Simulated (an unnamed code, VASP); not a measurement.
# Two plane-wave programs on MoSeS

```
S Mo Se
1.0
     3.18745    0.00000    0.00000
    -1.59373    2.76041    0.00000
     0.00000    0.00000   24.60000
S Mo Se
1 1 1
Direct
  0.66667 0.33333 0.30812
  0.33333 0.66667 0.37022
  0.66667 0.33333 0.43925
```

Alike in both runs: task single point; functional PBEsol; dispersion D4; k mesh 12 × 12 × 1; occupations gaussian, width 0.04 eV; no spin polarisation.

|  | VASP | unnamed code |
| --- | --- | --- |
| version | VASP 6.6.1 | unnamed code |
| potentials or method | VASP PAW PBE potentials, release 64 (S, Mo_sv, Se), cutoff 400 eV | scalar-relativistic, plane waves, PAW |
| valence electrons in the cell | 26 | 36 |

The unnamed code gave:

| Quantity | Value |
| --- | --- |
| gap on the k mesh at the Fermi level (eV) | 1.74 |
| least direct gap on the mesh (eV) | 1.75 |
| rms of the force components (eV/Å) | 0.019 |

Problem. What did VASP give for the same quantities?

Solution. gap on the k mesh at the Fermi level (eV): 1.74; least direct gap on the mesh (eV): 1.76; rms of the force components (eV/Å): 0.041.

VASP's potentials were made for PBE, not for PBEsol, and the unnamed code warns of the same on its side. Atom by atom the forces differ by 0.022 eV/Å (rms over components). VASP's potentials hold 26 valence electrons a cell and the unnamed code's 36, so a difference there can come from the potentials and not from the codes.

How long it took:

- unnamed code: 3.8 s of wall time on 2 threads of an Intel Xeon 6975P-C (Granite Rapids), started by `dft run input.yaml --threads 2 --pin off --max-ram 5120MiB --backend cpu --events-out ev --progress --plain --runs-dir out`.

Each time is that of a single run on a host shared with other jobs, which can slow it. A time includes anything else that the run computed. The unnamed code was a development build. These times show the scale of the cost.
